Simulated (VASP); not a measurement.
# Mg3Si2N (P4/mmm) in VASP: a series of runs

Mg3Si2N is run at these levels: PBE; tasks: single point.

Everything below comes from runs of VASP 6.6.1. Logs are shortened: lines on timing, memory, paths and dates and some standing lists are left out, and cuts for length are marked.

## (1) The cell of the first run

It takes space group P4/mmm (No. 123, tetragonal). Conventional cell: a = 2.804 Å, b = 2.804 Å, c = 11.144 Å, α = 90.00°, β = 90.00°, γ = 90.00°. Mg (site symmetry 4/mmm) has 4 Mg at 2.80 Å and 8 Si at 2.89 Å within 3.7 Å. Mg (site symmetry 4mm) has 4 N at 2.34 Å and 5 Mg at 2.47 to 2.80 Å and 4 Si at 2.99 Å within 3.1 Å. Within 3.7 Å of Si (site symmetry 4mm) lie 4 Si at 2.80 Å and 8 Mg at 2.89 to 2.99 Å and 1 N at 3.47 Å. N (site symmetry 4/mmm) has 8 Mg at 2.34 Å and 4 N at 2.80 Å within 3.1 Å.

The cell was generated, and may not be a known phase.

## (2) Single point, PBE, collinear spin, ferromagnetic start

Contents of INCAR:

```
SYSTEM = Mg3Si2N
PREC     = Accurate       ! precision mode
ENCUT    = 520            ! plane-wave cutoff, eV
EDIFF    = 1E-7           ! SCF threshold, eV
ISMEAR   = 0              ! smearing method
SIGMA    = 0.1            ! smearing width, eV
LREAL    = .FALSE.        ! projectors in reciprocal space
LASPH    = .TRUE.         ! aspherical terms in the spheres
NELM     = 150            ! most SCF steps
ALGO     = Normal         ! electronic algorithm
ISIF     = 2              ! what is computed and relaxed
LWAVE    = .FALSE.        ! write WAVECAR
LCHARG   = .FALSE.        ! write CHGCAR
ISPIN    = 2              ! spin polarisation
MAGMOM   = 0 0 0 0 0 1    ! initial moments
LORBIT   = 11             ! projections on sites
GGA      = PE             ! functional
NBANDS   = 22             ! bands
```

Contents of KPOINTS:

```
regular mesh
0
G
  6 6 2
  0 0 0
```

Contents of POSCAR:

```
Mg3Si2N
1.0
    2.8043877898      0.0000000000      0.0000000000
    0.0000000000      2.8043877898      0.0000000000
    0.0000000000      0.0000000000     11.1435105427
Mg Si N
3 2 1
Direct
    0.0000000000      0.0000000000      0.0000000000
    0.0000000000      0.0000000000      0.6106369393
    0.0000000000      0.0000000000      0.3893630607
    0.5000000000      0.5000000000      0.8110738573
    0.5000000000      0.5000000000      0.1889261427
    0.5000000000      0.5000000000      0.5000000000
```

Potentials or basis: VASP PAW PBE potentials, release 64 (Mg, Si, N).

Run with:

```console
cat potpaw_PBE.64/Mg/POTCAR potpaw_PBE.64/Si/POTCAR potpaw_PBE.64/N/POTCAR > POTCAR
mpirun -np 1 vasp_std > vasp.out
```

OUTCAR:

```text
SYSTEM = Mg3Si2N
   PREC = Accurate
   ENCUT = 520
   EDIFF = 1E-7
   ISMEAR = 0
   LREAL = .FALSE.
   LASPH = .TRUE.
   NELM = 150
   ISIF = 2
   ISPIN = 2
   LORBIT = 11
   GGA = PE

 ion  position               nearest neighbor table
   1  0.000  0.000  0.000-   4 2.89   5 2.89   4 2.89   5 2.89   4 2.89   5 2.89   4 2.89   5 2.89

   2  0.000  0.000  0.611-   6 2.34   6 2.34   6 2.34   6 2.34   3 2.47   4 2.99   4 2.99   4 2.99
                             4 2.99
   3  0.000  0.000  0.389-   6 2.34   6 2.34   6 2.34   6 2.34   2 2.47   5 2.99   5 2.99   5 2.99
                             5 2.99
   4  0.500  0.500  0.811-   1 2.89   1 2.89   1 2.89   1 2.89   2 2.99   2 2.99   2 2.99   2 2.99

   5  0.500  0.500  0.189-   1 2.89   1 2.89   1 2.89   1 2.89   3 2.99   3 2.99   3 2.99   3 2.99

   6  0.500  0.500  0.500-   2 2.34   3 2.34   2 2.34   3 2.34   2 2.34   3 2.34   2 2.34   3 2.34

  LATTYP: Found a simple tetragonal cell.
 ALAT       =     2.8043877898
 C/A-ratio  =     3.9735982959

  Lattice vectors:

 A1 = (   2.8043877898,   0.0000000000,   0.0000000000)
 A2 = (   0.0000000000,   2.8043877898,   0.0000000000)
 A3 = (   0.0000000000,   0.0000000000,  11.1435105427)

Analysis of symmetry for initial positions (statically):
=====================================================================
 Subroutine PRICEL returns:
 Original cell was already a primitive cell.

 Routine SETGRP: Setting up the symmetry group for a
 simple tetragonal supercell.

 Subroutine GETGRP returns: Found 16 space group operations
 (whereof 16 operations were pure point group operations)
 out of a pool of 16 trial point group operations.

The static configuration has the point symmetry D_4h.

Analysis of symmetry for dynamics (positions and initial velocities):
=====================================================================
 Subroutine PRICEL returns:
 Original cell was already a primitive cell.

 Routine SETGRP: Setting up the symmetry group for a
 simple tetragonal supercell.

 Subroutine GETGRP returns: Found 16 space group operations
 (whereof 16 operations were pure point group operations)
 out of a pool of 16 trial point group operations.

The dynamic configuration has the point symmetry D_4h.

Analysis of structural, dynamic, and magnetic symmetry:
=====================================================================
 Subroutine PRICEL returns:
 Original cell was already a primitive cell.

 Routine SETGRP: Setting up the symmetry group for a
 simple tetragonal supercell.

 Subroutine GETGRP returns: Found 16 space group operations
 (whereof 16 operations were pure point group operations)
 out of a pool of 16 trial point group operations.

The overall configuration has the point symmetry D_4h.

 Subroutine INISYM returns: Found 16 space group operations
 (whereof 16 operations are pure point group operations),
 and found     1 'primitive' translations

----------------------------------------------------------------------------------------

                                     Primitive cell

  volume of cell :      87.6392

  direct lattice vectors                    reciprocal lattice vectors
     2.804387790  0.000000000  0.000000000     0.356584066  0.000000000  0.000000000
     0.000000000  2.804387790  0.000000000     0.000000000  0.356584066  0.000000000
     0.000000000  0.000000000 11.143510543     0.000000000  0.000000000  0.089738328

  length of vectors
     2.804387790  2.804387790 11.143510543     0.356584066  0.356584066  0.089738328

  position of ions in fractional coordinates (direct lattice)
     0.000000000  0.000000000  0.000000000
     0.000000000  0.000000000  0.610636939
     0.000000000  0.000000000  0.389363061
     0.500000000  0.500000000  0.811073857
     0.500000000  0.500000000  0.188926143
     0.500000000  0.500000000  0.500000000

  ion indices of the primitive-cell ions
   primitive index   ion index
                 1           1
                 2           2
                 3           3
                 4           4
[... 35 lines left out ...]
  0.166667  0.166667  0.000000      4.000000
  0.333333  0.166667  0.000000      8.000000
[... 12 lines left out ...]
  0.500000  0.333333  0.500000      4.000000
  0.500000  0.500000  0.500000      1.000000
   k-points           NKPTS =     20   k-points in BZ     NKDIM =     20   number of bands    NBANDS=     22
   number of dos      NEDOS =    301   number of ions     NIONS =      6
   total plane-waves  NPLWV =  48384
   dimension x,y,z NGX =    24 NGY =   24 NGZ =   84
   dimension x,y,z NGXF=    48 NGYF=   48 NGZF=  168
   ions per type =               3   2   1
   NGX,Y,Z   is equivalent  to a cutoff of  14.23, 14.23, 12.53 a.u.
   NGXF,Y,Z  is equivalent  to a cutoff of  28.45, 28.45, 25.06 a.u.
 SYSTEM =  Mg3Si2N
   PREC   = accura    normal or accurate (medium, high low for compatibility)
   ISTART =      0    job   : 0-new  1-cont  2-samecut
   ICHARG =      2    charge: 1-file 2-atom 10-const
   ISPIN  =      2    spin polarized calculation?
   LNONCOLLINEAR =      F non collinear calculations
   LSORBIT =      F    spin-orbit coupling
   LASPH  =      T    aspherical Exc in radial PAW
   ENCUT  =  520.0 eV  38.22 Ry    6.18 a.u.   5.21  5.21 20.72*2*pi/ulx,y,z
   NELM   =    150;   NELMIN=  2; NELMDL= -5     # of ELM steps
   EDIFF  = 0.1E-06   stopping-criterion for ELM
   LREAL  =      F    real-space projection
   EDIFFG = 0.1E-05   stopping-criterion for IOM
   NSW    =      0    number of steps for IOM
   IBRION =     -1    ionic relax: 0-MD 1-quasi-New 2-CG
   NFREE  =      0    steps in history (QN), initial steepest desc. (CG)
   ISIF   =      2    stress and relaxation
   ISYM   =      2    0-nonsym 1-usesym 2-fastsym
   POTIM  = 0.5000    time-step for ionic-motion
   TEBEG  =    0.0;   TEEND  =   0.0 temperature during run
   PSTRESS=    0.0 pullay stress
   NELECT =      19.0000    total number of electrons
   NUPDOWN=      -1.0000    fix difference up-down
   EMIN   =  10.00;   EMAX   =-10.00  energy-range for DOS
   EFERMI =   0.00;   METHOD = LEGACY
   ISMEAR =     0;   SIGMA  =   0.10  broadening in eV -4-tet -1-fermi 0-gaus
   EFERMI_NEDOS =   21; number of points for ismear=-14 and -15
   IALGO  =     38    algorithm
   IMIX   =      4    mixing-type and parameters
     AMIX     =   0.40;   BMIX     =  1.00
     AMIX_MAG =   1.60;   BMIX_MAG =  1.00
  volume/ion in A,a.u.               =      14.61        98.57
  Fermi-wavevector in a.u.,A,eV,Ry     =   0.983467  1.858484 13.159666  0.967208
  Thomas-Fermi vector in A             =   2.114628
   LORBIT       =     11    0 simple, 1 ext, 2 COOP (PROOUT), +10 PAW based schemes
   GGA     = PE    functional components
   LHFCALC =     F    Hartree Fock is set to
   AEXX    =    0.0000 exact exchange contribution
   IVDW    =     0    specifies the selected vdW correction
   LEPSILON=     F    determine dielectric tensor
   LRPA    =     F    only Hartree local field effects (RPA)
 spin polarized calculation
 Gauss-broadening in eV      SIGMA  =   0.10
  energy-cutoff  :      520.00
  volume of cell :       87.64
 maximum number of plane-waves:      2400
 NGX is ok and might be reduce to    24

 number of electron      19.0000001 magnetization       0.0082500

 number of electron      19.0000001 magnetization      -0.0001228

 Free energy of the ion-electron system (eV)
  ---------------------------------------------------
  ext. energy  EPLUGINS =         0.00000000
  ---------------------------------------------------
  free energy    TOTEN  =       -23.47758580 eV

  energy without entropy =      -23.47274163  energy(sigma->0) =      -23.47516372

 E-fermi :   6.1468     XC(G=0): -10.2351

 val. band max:        6.1025198884   @ k =   0.5000   0.1667   0.0000
 cond. band min:       6.2768007454   @ k =   0.3333   0.0000   0.5000
 fundamental gap:      0.1742808571
 Fermi energy:         6.1468031568

 spin component 1

 k-point     1 :       0.0000    0.0000    0.0000
  band No.  band energies     occupation
      1      -8.5403      1.00000
      2      -5.1439      1.00000
      3      -4.7584      1.00000
      4      -0.2746      1.00000
      5       0.1418      1.00000
      6       3.7583      1.00000
[... 469 lines left out ...]
     20      12.1015      0.00000
     21      12.1015      0.00000
 Fermi energy:         6.1468031568

 spin component 2

 k-point     1 :       0.0000    0.0000    0.0000
  band No.  band energies     occupation
      1      -8.5403      1.00000
      2      -5.1440      1.00000
      3      -4.7584      1.00000
      4      -0.2746      1.00000
      5       0.1417      1.00000
      6       3.7583      1.00000
[... 469 lines left out ...]
     20      12.1014      0.00000
     21      12.1014      0.00000
 [bands above 21 left out]

------------------------ aborting loop because EDIFF is reached ----------------------------------------

  FORCE on cell =-STRESS in cart. coord.  units (eV):
  Direction    XX          YY          ZZ          XY          YZ          ZX
  --------------------------------------------------------------------------------------
  -------------------------------------------------------------------------------------
  Total       -0.0256481     -0.0256481     -0.2891583      0.0000000      0.0000000     -0.0000000
  in kB       -0.4688859     -0.4688859     -5.2862551      0.0000000      0.0000000     -0.0000000
  external PRESSURE =      -2.0746756 kB  Pullay stress =       0.0000000 kB

 VOLUME and BASIS-vectors are now :
 -----------------------------------------------------------------------------
  energy-cutoff  :      520.00
  volume of cell :       87.64
      direct lattice vectors                 reciprocal lattice vectors
     2.804387790  0.000000000  0.000000000     0.356584066  0.000000000  0.000000000
     0.000000000  2.804387790  0.000000000     0.000000000  0.356584066  0.000000000
     0.000000000  0.000000000 11.143510543     0.000000000  0.000000000  0.089738328

 POSITION                                       TOTAL-FORCE (eV/Angst)
 -----------------------------------------------------------------------------------
      0.00000      0.00000      0.00000        -0.000000      0.000000      0.000000
      0.00000      0.00000      6.80464        -0.000000      0.000000     -0.019120
      0.00000      0.00000      4.33887         0.000000      0.000000      0.019120
      1.40219      1.40219      9.03821        -0.000000     -0.000000      0.023863
      1.40219      1.40219      2.10530         0.000000     -0.000000     -0.023863
      1.40219      1.40219      5.57176        -0.000000      0.000000      0.000000
 -----------------------------------------------------------------------------------
    total drift:                                0.000000     -0.000000     -0.000000

  FREE ENERGIE OF THE ION-ELECTRON SYSTEM (eV)
  ---------------------------------------------------
  free  energy   TOTEN  =       -23.4775858027 eV

  energy  without entropy=      -23.4727416333  energy(sigma->0) =      -23.47516372

 total charge

# of ion       s       p       d       tot
------------------------------------------
    1        0.208   0.150   0.037   0.394
    2        0.168   0.156   0.048   0.372
    3        0.168   0.156   0.048   0.372
    4        0.819   0.757   0.000   1.576
    5        0.819   0.757   0.000   1.576
    6        1.266   2.345   0.000   3.611
--------------------------------------------------
tot          3.449   4.319   0.133   7.901

 magnetization (x)

# of ion       s       p       d       tot
------------------------------------------
    1       -0.000  -0.000  -0.000  -0.000
    2       -0.000  -0.000  -0.000  -0.000
    3       -0.000  -0.000  -0.000  -0.000
    4        0.000   0.000   0.000   0.000
    5        0.000   0.000   0.000   0.000
    6        0.000   0.000   0.000   0.000
--------------------------------------------------
tot         -0.000   0.000  -0.000   0.000
```

Run time: 54 s. Hardware: 1 thread of AMD EPYC 9R45 (Zen 5), shared host; peak memory 0.24 GiB.

Results:

```yaml
Free_energy: -23.4776 eV
Pressure: -0.2 GPa
Largest_force: 0.024 eV/Å
Net_moment: 0.00 μB per cell
Valence_electrons_inside_the_program's_atomic_spheres: Mg 0.39, 0.37 (each value once); Si 1.58; N 3.61
```

Forces in eV/Å, atoms in the order of the input:
```
Mg   0.000  0.000  0.000
Mg   0.000  0.000 -0.019
Mg   0.000  0.000  0.019
Si   0.000  0.000  0.024
Si   0.000  0.000 -0.024
N    0.000  0.000  0.000
```

Caveat: the k points lie up to 0.37 Å⁻¹ apart.

## (3) Single point, PBE, collinear spin, ferromagnetic start

This run uses another cell than the first one, of 17.55 Å³/atom.

Contents of INCAR:

```
PREC = Accurate ; ENCUT = 520
EDIFF = 1E-6 ; ISMEAR = 0
SIGMA = 0.1 ; LREAL = False
LASPH = True ; NELM = 150
ALGO = Normal ; ISIF = 2
LWAVE = False ; LCHARG = False
ISPIN = 2 ; MAGMOM = 0 0 0 0 0 1
LORBIT = 11 ; GGA = PE
NBANDS = 22
```

Contents of KPOINTS:

```
Automatic mesh
0
Gamma
  6 6 2
```

Contents of POSCAR:

```
Mg3Si2N
1.0
    3.1579732400      0.0000000000      0.0000000000
    0.0000000000      3.1579732400      0.0000000000
    0.0000000000      0.0000000000     10.5564967100
Mg Si N
3 2 1
Direct
    0.0000000000      0.0000000000      0.0000000000
    0.0000000000      0.0000000000      0.7145522800
    0.0000000000      0.0000000000      0.2854477200
    0.5000000000      0.5000000000      0.8473602500
    0.5000000000      0.5000000000      0.1526397500
    0.5000000000      0.5000000000      0.5000000000
```

Potentials or basis: VASP PAW PBE potentials, release 64 (Mg, Si, N).

Run with:

```console
cat potpaw_PBE.64/Mg/POTCAR potpaw_PBE.64/Si/POTCAR potpaw_PBE.64/N/POTCAR > POTCAR
mpirun -np 1 vasp_std > vasp.out
```

Wall time 54 s (1 thread of AMD EPYC 9R45 (Zen 5), shared host); peak memory 0.24 GiB.

Results (log left out):

| Property | Result |
| --- | --- |
| Free energy | -18.4765 eV |
| Pressure | 3.8 GPa |
| Largest force | 2.563 eV/Å |
| Net moment | 1.73 μB per cell |
| Site moments | Mg +0.00, -0.01 (each value once); Si +0.00; N +1.26 μB |
| Valence electrons inside the program's atomic spheres | Mg 0.41, 0.35 (each value once); Si 1.67; N 3.33 |

Forces in eV/Å, atoms in the order of the input:
```
Mg   0.000  0.000  0.000
Mg   0.000  0.000 -2.563
Mg   0.000  0.000  2.563
Si   0.000  0.000  0.259
Si   0.000  0.000 -0.259
N    0.000  0.000  0.000
```

Stress tensor (GPa, compression positive):
```
4.46 0.00 0.00
0.00 4.46 0.00
0.00 0.00 2.36
```

Levels at points of the mesh, in eV from the Fermi level:
Spin up:
| k point | band 8 | band 9 | band 10 | band 11 | band 12 | band 13 |
| --- | --- | --- | --- | --- | --- | --- |
| (0.00, 0.00, 0.00) | -0.76 | 1.02 | 1.78 | 1.78 | 2.48 | 2.48 |
| (0.50, 0.00, 0.00) | -2.35 | -0.54 | -0.19 | 0.37 | 1.51 | 3.51 |
| (0.50, 0.50, 0.00) | -2.36 | -2.36 | -1.50 | -1.03 | -0.99 | -0.06 |
| (0.00, 0.00, 0.50) | -0.76 | 1.77 | 1.77 | 2.48 | 2.48 | 2.68 |
| (0.50, 0.00, 0.50) | -1.54 | -0.58 | -0.54 | -0.35 | 2.21 | 3.51 |
| (0.50, 0.50, 0.50) | -2.29 | -2.29 | -1.93 | -0.98 | -0.45 | -0.07 |
Spin down:
| k point | band 7 | band 8 | band 9 | band 10 | band 11 | band 12 |
| --- | --- | --- | --- | --- | --- | --- |
| (0.00, 0.00, 0.00) | 1.06 | 1.72 | 1.72 | 2.05 | 2.05 | 2.48 |
| (0.50, 0.00, 0.00) | -1.88 | -1.33 | 0.26 | 1.32 | 1.35 | 2.30 |
| (0.50, 0.50, 0.00) | -3.25 | -1.02 | -0.99 | -0.31 | -0.31 | -0.07 |
| (0.00, 0.00, 0.50) | 1.77 | 1.77 | 1.95 | 1.95 | 2.53 | 2.53 |
| (0.50, 0.00, 0.50) | -1.56 | -0.64 | -0.38 | 0.16 | 2.30 | 2.60 |
| (0.50, 0.50, 0.50) | -3.27 | -1.29 | -0.99 | -0.18 | -0.18 | -0.08 |

Caveat: the cell stands under pressure; forces of over 1 eV/Å act on the atoms, so gaps and moduli don't describe the material at rest.
